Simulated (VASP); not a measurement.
# SnMo2 (Pnnm) in VASP: single point with PBE

Aim: the single point of SnMo2 with PBE.

Everything below comes from runs of VASP 6.6.1. Logs are shortened: lines on timing, memory, paths and dates and some standing lists are left out, and cuts for length are marked.

### 1 The cell of the first run

Symmetry: Pnnm, No. 58, orthorhombic system. The conventional cell has a = 5.513 Å, b = 5.681 Å, c = 3.711 Å, α = 90.00°, β = 90.00°, γ = 90.00°. Within 3.2 Å of Sn (site symmetry 2/m) lie 6 Mo at 2.39 to 2.44 Å. Mo (site symmetry m) has 3 Sn at 2.39 to 2.44 Å and 1 Mo at 3.18 Å within 3.2 Å.

### 2 Single point, PBE

File INCAR:

```
SYSTEM = SnMo2
PREC     = Accurate       ! precision mode
ENCUT    = 520            ! plane-wave cutoff, eV
EDIFF    = 1E-6           ! SCF threshold, eV
ISMEAR   = 0              ! smearing method
SIGMA    = 0.1            ! smearing width, eV
LREAL    = .FALSE.        ! projectors in reciprocal space
LASPH    = .TRUE.         ! aspherical terms in the spheres
NELM     = 80             ! most SCF steps
ALGO     = Fast           ! electronic algorithm
ISIF     = 2              ! what is computed and relaxed
LWAVE    = .FALSE.        ! write WAVECAR
LCHARG   = .TRUE.         ! write CHGCAR
GGA      = PE             ! functional
LELF     = .TRUE.         ! ELF
LVHAR    = .TRUE.       
NBANDS   = 51             ! bands
```

File KPOINTS:

```
regular mesh
0
G
  4 4 6
  0 0 0
```

File POSCAR:

```
SnMo2
1.0
    5.5128823282      0.0000000000      0.0000000000
    0.0000000000      5.6807425273      0.0000000000
    0.0000000000      0.0000000000      3.7105938748
Sn Mo
2 4
Direct
    0.5000000000      0.5000000000      0.5000000000
    0.0000000000      0.0000000000      0.0000000000
    0.2250000000      0.8250000000      0.5000000000
    0.7250000000      0.6750000000      0.0000000000
    0.7750000000      0.1750000000      0.5000000000
    0.2750000000      0.3250000000      0.0000000000
```

Potentials or basis: VASP PAW PBE potentials, release 64 (Sn_d, Mo_sv).

The run is started by

```sh
$ cat potpaw_PBE.64/Sn_d/POTCAR potpaw_PBE.64/Mo_sv/POTCAR > POTCAR
$ mpirun -np 1 vasp_std > vasp.out
```

OUTCAR:

```text
SYSTEM = SnMo2
   PREC = Accurate
   ENCUT = 520
   EDIFF = 1E-6
   ISMEAR = 0
   LREAL = .FALSE.
   LASPH = .TRUE.
   NELM = 80
   ISIF = 2
   GGA = PE

 ion  position               nearest neighbor table
   1  0.500  0.500  0.500-   3 2.39   5 2.39   4 2.44   6 2.44   4 2.44   6 2.44
   2  0.000  0.000  0.000-   4 2.39   6 2.39   5 2.44   3 2.44   3 2.44   5 2.44
   3  0.225  0.825  0.500-   1 2.39   2 2.44   2 2.44   5 3.18   6 3.40   6 3.40   6 3.40   6 3.40
                             4 3.43   4 3.43   4 3.43   4 3.43
   4  0.725  0.675  0.000-   2 2.39   1 2.44   1 2.44   6 3.18   5 3.40   5 3.40   5 3.40   5 3.40
                             3 3.43   3 3.43   3 3.43   3 3.43
   5  0.775  0.175  0.500-   1 2.39   2 2.44   2 2.44   3 3.18   4 3.40   4 3.40   4 3.40   4 3.40
                             6 3.43   6 3.43   6 3.43   6 3.43
   6  0.275  0.325  0.000-   2 2.39   1 2.44   1 2.44   4 3.18   3 3.40   3 3.40   3 3.40   3 3.40
                             5 3.43   5 3.43   5 3.43   5 3.43

  LATTYP: Found a simple orthorhombic cell.
 ALAT       =     3.7105938748
 B/A-ratio  =     1.4857142857
 C/A-ratio  =     1.5309523809

  Lattice vectors:

 A1 = (   0.0000000000,   0.0000000000,   3.7105938748)
 A2 = (   5.5128823282,   0.0000000000,   0.0000000000)
 A3 = (   0.0000000000,   5.6807425273,   0.0000000000)

Analysis of symmetry for initial positions (statically):
=====================================================================
 Subroutine PRICEL returns:
 Original cell was already a primitive cell.

 Routine SETGRP: Setting up the symmetry group for a
 simple orthorhombic supercell.

 Subroutine GETGRP returns: Found  8 space group operations
 (whereof  4 operations were pure point group operations)
 out of a pool of  8 trial point group operations.

The static configuration has the point symmetry C_2h.
 The point group associated with its full space group is D_2h.

Analysis of symmetry for dynamics (positions and initial velocities):
=====================================================================
 Subroutine PRICEL returns:
 Original cell was already a primitive cell.

 Routine SETGRP: Setting up the symmetry group for a
 simple orthorhombic supercell.

 Subroutine GETGRP returns: Found  8 space group operations
 (whereof  4 operations were pure point group operations)
 out of a pool of  8 trial point group operations.

The dynamic configuration has the point symmetry C_2h.
 The point group associated with its full space group is D_2h.

 Subroutine INISYM returns: Found  8 space group operations
 (whereof  4 operations are pure point group operations),
 and found     1 'primitive' translations

----------------------------------------------------------------------------------------

                                     Primitive cell

  volume of cell :     116.2057

  direct lattice vectors                    reciprocal lattice vectors
     5.512882328  0.000000000  0.000000000     0.181393315  0.000000000  0.000000000
     0.000000000  5.680742527  0.000000000     0.000000000  0.176033326  0.000000000
     0.000000000  0.000000000  3.710593875     0.000000000  0.000000000  0.269498639

  length of vectors
     5.512882328  5.680742527  3.710593875     0.181393315  0.176033326  0.269498639

  position of ions in fractional coordinates (direct lattice)
     0.500000000  0.500000000  0.500000000
     0.000000000  0.000000000  0.000000000
     0.225000000  0.825000000  0.500000000
     0.725000000  0.675000000  0.000000000
     0.775000000  0.175000000  0.500000000
     0.275000000  0.325000000  0.000000000

  ion indices of the primitive-cell ions
   primitive index   ion index
                 1           1
                 2           2
                 3           3
                 4           4
                 5           5
                 6           6

----------------------------------------------------------------------------------------

 KPOINTS: regular mesh

Automatic generation of k-mesh.
 Grid dimensions read from file:
 generate k-points for:    4    4    6

 Generating k-lattice:

  Cartesian coordinates                     Fractional coordinates (reciprocal lattice)
     0.045348329  0.000000000  0.000000000     0.250000000  0.000000000  0.000000000
     0.000000000  0.044008331  0.000000000     0.000000000  0.250000000  0.000000000
     0.000000000  0.000000000  0.044916440     0.000000000  0.000000000  0.166666667

  Length of vectors
     0.045348329  0.044008331  0.044916440

  Shift w.r.t. Gamma in fractional coordinates (k-lattice)
     0.000000000  0.000000000  0.000000000

 Subroutine IBZKPT returns following result:
 ===========================================

 Found     36 irreducible k-points:

 Following reciprocal coordinates:
            Coordinates               Weight
  0.000000  0.000000  0.000000      1.000000
  0.250000  0.000000  0.000000      2.000000
  0.500000  0.000000  0.000000      1.000000
  0.000000  0.250000  0.000000      2.000000
  0.250000  0.250000  0.000000      4.000000
  0.500000  0.250000  0.000000      2.000000
[... 16 lines left out ...]
  0.250000  0.250000  0.333333      8.000000
  0.500000  0.250000  0.333333      4.000000
 [... further k-points ...]
   k-points           NKPTS =     36   k-points in BZ     NKDIM =     36   number of bands    NBANDS=     51
   number of dos      NEDOS =    301   number of ions     NIONS =      6
   total plane-waves  NPLWV =  49392
   dimension x,y,z NGX =    42 NGY =   42 NGZ =   28
   dimension x,y,z NGXF=    84 NGYF=   84 NGZF=   56
   ions per type =               2   4
   NGX,Y,Z   is equivalent  to a cutoff of  12.67, 12.29, 12.54 a.u.
   NGXF,Y,Z  is equivalent  to a cutoff of  25.33, 24.58, 25.09 a.u.
 SYSTEM =  SnMo2
   PREC   = accura    normal or accurate (medium, high low for compatibility)
   ISTART =      0    job   : 0-new  1-cont  2-samecut
   ICHARG =      2    charge: 1-file 2-atom 10-const
   ISPIN  =      1    spin polarized calculation?
   LNONCOLLINEAR =      F non collinear calculations
   LSORBIT =      F    spin-orbit coupling
   LASPH  =      T    aspherical Exc in radial PAW
   ENCUT  =  520.0 eV  38.22 Ry    6.18 a.u.  10.25 10.56  6.90*2*pi/ulx,y,z
   NELM   =     80;   NELMIN=  2; NELMDL= -5     # of ELM steps
   EDIFF  = 0.1E-05   stopping-criterion for ELM
   LREAL  =      F    real-space projection
   EDIFFG = 0.1E-04   stopping-criterion for IOM
   NSW    =      0    number of steps for IOM
   IBRION =     -1    ionic relax: 0-MD 1-quasi-New 2-CG
   NFREE  =      0    steps in history (QN), initial steepest desc. (CG)
   ISIF   =      2    stress and relaxation
   ISYM   =      2    0-nonsym 1-usesym 2-fastsym
   POTIM  = 0.5000    time-step for ionic-motion
   TEBEG  =    0.0;   TEEND  =   0.0 temperature during run
   PSTRESS=    0.0 pullay stress
   NELECT =      84.0000    total number of electrons
   NUPDOWN=      -1.0000    fix difference up-down
   EMIN   =  10.00;   EMAX   =-10.00  energy-range for DOS
   EFERMI =   0.00;   METHOD = LEGACY
   ISMEAR =     0;   SIGMA  =   0.10  broadening in eV -4-tet -1-fermi 0-gaus
   EFERMI_NEDOS =   21; number of points for ismear=-14 and -15
   IALGO  =     68    algorithm
   IMIX   =      4    mixing-type and parameters
     AMIX     =   0.40;   BMIX     =  1.00
     AMIX_MAG =   1.60;   BMIX_MAG =  1.00
  volume/ion in A,a.u.               =      19.37       130.70
  Fermi-wavevector in a.u.,A,eV,Ry     =   1.469238  2.776457 29.370360  2.158661
  Thomas-Fermi vector in A             =   2.584640
   LORBIT       =      0    0 simple, 1 ext, 2 COOP (PROOUT), +10 PAW based schemes
   GGA     = PE    functional components
   LHFCALC =     F    Hartree Fock is set to
   AEXX    =    0.0000 exact exchange contribution
   IVDW    =     0    specifies the selected vdW correction
   LEPSILON=     F    determine dielectric tensor
   LRPA    =     F    only Hartree local field effects (RPA)
 non-spin polarized calculation
 RMM-DIIS sequential band-by-band and
 Gauss-broadening in eV      SIGMA  =   0.10
  energy-cutoff  :      520.00
  volume of cell :      116.21
 maximum number of plane-waves:      3148
 NGX is ok and might be reduce to    42

 number of electron      84.0000022 magnetization

 Free energy of the ion-electron system (eV)
  ---------------------------------------------------
  ext. energy  EPLUGINS =         0.00000000
  ---------------------------------------------------
  free energy    TOTEN  =       -37.19265339 eV

  energy without entropy =      -37.15959220  energy(sigma->0) =      -37.17612280

 E-fermi :   9.9801     XC(G=0): -11.9182

 val. band max:        9.9575517724   @ k =   0.2500   0.5000   0.0000
 cond. band min:       9.9904434653   @ k =   0.0000   0.5000   0.1667
 fundamental gap:      0.0328916929
 Fermi energy:         9.9800715376

 k-point     1 :       0.0000    0.0000    0.0000
  band No.  band energies     occupation
      1     -50.9342      2.00000
      2     -50.9073      2.00000
      3     -50.9064      2.00000
      4     -50.9059      2.00000
      5     -25.4005      2.00000
      6     -25.2524      2.00000
[... 43 lines left out ...]
     50      12.5103      0.00000
     51      12.9259      0.00000

 k-point     2 :       0.2500    0.0000    0.0000
  band No.  band energies     occupation
      1     -50.9306      2.00000
      2     -50.9128      2.00000
      3     -50.9056      2.00000
      4     -50.9048      2.00000
      5     -25.3730      2.00000
      6     -25.2647      2.00000
[... 43 lines left out ...]
     50      12.1456      0.00000
     51      13.8189      0.00000

 k-point     3 :       0.5000    0.0000    0.0000
  band No.  band energies     occupation
      1     -50.9220      2.00000
      2     -50.9220      2.00000
      3     -50.9049      2.00000
      4     -50.9049      2.00000
      5     -25.3121      2.00000
      6     -25.3121      2.00000
[... 43 lines left out ...]
     50      11.3141      0.00000
     51      13.9048      0.00000
[... 1027 lines left out ...]
 k-point    23 :       0.2500    0.2500    0.3333
  band No.  band energies     occupation
      1     -50.9207      2.00000
      2     -50.9133      2.00000
      3     -50.9070      2.00000
      4     -50.9063      2.00000
      5     -25.3290      2.00000
      6     -25.2768      2.00000
[... 43 lines left out ...]
     50      12.3095      0.00000
     51      13.6069      0.00000

 k-point    24 :       0.5000    0.2500    0.3333
  band No.  band energies     occupation
      1     -50.9166      2.00000
      2     -50.9166      2.00000
      3     -50.9071      2.00000
      4     -50.9071      2.00000
      5     -25.3124      2.00000
      6     -25.3124      2.00000
[... 43 lines left out ...]
     50      11.8978      0.00000
     51      13.7607      0.00000

 [... further k-points ...]
[... 5 lines left out ...]
  --------------------------------------------------------------------------------------
  -------------------------------------------------------------------------------------
  Total       21.4611289     26.4462506     24.3558723      0.0000000      0.0000000      0.0000000
  in kB      295.8938196    364.6258375    335.8048925      0.0000000      0.0000000      0.0000000
  external PRESSURE =     332.1081832 kB  Pullay stress =       0.0000000 kB

 VOLUME and BASIS-vectors are now :
 -----------------------------------------------------------------------------
  energy-cutoff  :      520.00
  volume of cell :      116.21
      direct lattice vectors                 reciprocal lattice vectors
     5.512882328  0.000000000  0.000000000     0.181393315  0.000000000  0.000000000
     0.000000000  5.680742527  0.000000000     0.000000000  0.176033326  0.000000000
     0.000000000  0.000000000  3.710593875     0.000000000  0.000000000  0.269498639

 POSITION                                       TOTAL-FORCE (eV/Angst)
 -----------------------------------------------------------------------------------
      2.75644      2.84037      1.85530         0.000000     -0.000000      0.000000
      0.00000      0.00000      0.00000         0.000000     -0.000000      0.000000
      1.24040      4.68661      1.85530         1.003619      0.996498      0.000000
      3.99684      3.83450      0.00000         1.003619     -0.996498      0.000000
      4.27248      0.99413      1.85530        -1.003619     -0.996498      0.000000
      1.51604      1.84624      0.00000        -1.003619      0.996498      0.000000
 -----------------------------------------------------------------------------------
    total drift:                               -0.000000      0.000000      0.000000

  FREE ENERGIE OF THE ION-ELECTRON SYSTEM (eV)
  ---------------------------------------------------
  free  energy   TOTEN  =       -37.1926533925 eV

  energy  without entropy=      -37.1595922017  energy(sigma->0) =      -37.17612280
```

It took 8.2 min on 1 thread of Intel Xeon 8259CL, shared host; peak memory 0.32 GiB.

Results:

```
Free energy            : -37.1927 eV
Pressure               : 33.2 GPa
Largest force          : 1.414 eV/Å
Band gap on the k mesh : zero (bands 42 and 43 overlap by 0.59 eV)
```

Forces on the atoms (eV/Å):
```
Sn   0.000  0.000  0.000
Sn   0.000  0.000  0.000
Mo   1.004  0.996  0.000
Mo   1.004 -0.996  0.000
Mo  -1.004 -0.996  0.000
Mo  -1.004  0.996  0.000
```

Levels at points of the mesh, in eV from the Fermi level:
| k point | band 40 | band 41 | band 42 | band 43 | band 44 | band 45 |
| --- | --- | --- | --- | --- | --- | --- |
| (0.00, 0.00, 0.00) | -0.57 | -0.49 | -0.34 | -0.21 | -0.17 | 0.33 |
| (0.50, 0.00, 0.00) | -0.76 | -0.15 | -0.15 | 0.24 | 0.24 | 0.63 |
| (0.00, 0.50, 0.00) | -0.54 | -0.29 | -0.29 | -0.11 | -0.11 | 0.03 |
| (0.50, 0.50, 0.00) | -0.67 | -0.60 | -0.60 | 0.21 | 0.21 | 0.28 |
| (0.00, 0.00, 0.50) | -1.42 | 0.37 | 0.37 | 0.48 | 0.48 | 0.57 |
| (0.50, 0.00, 0.50) | -1.45 | 0.29 | 0.29 | 0.29 | 0.29 | 0.64 |
| (0.00, 0.50, 0.50) | -1.48 | 0.18 | 0.18 | 0.93 | 0.93 | 1.25 |
| (0.50, 0.50, 0.50) | -0.66 | -0.47 | -0.47 | 0.34 | 0.34 | 0.55 |

Caveat: the stress differs along the axes, from 30 to 36 GPa; spin-orbit coupling is left out, which moves the levels of the heavy elements; forces of over 1 eV/Å act on the atoms, so gaps and moduli don't describe the material at rest.

The gap in the log of VASP goes by the Fermi energy; the results here count the filled bands.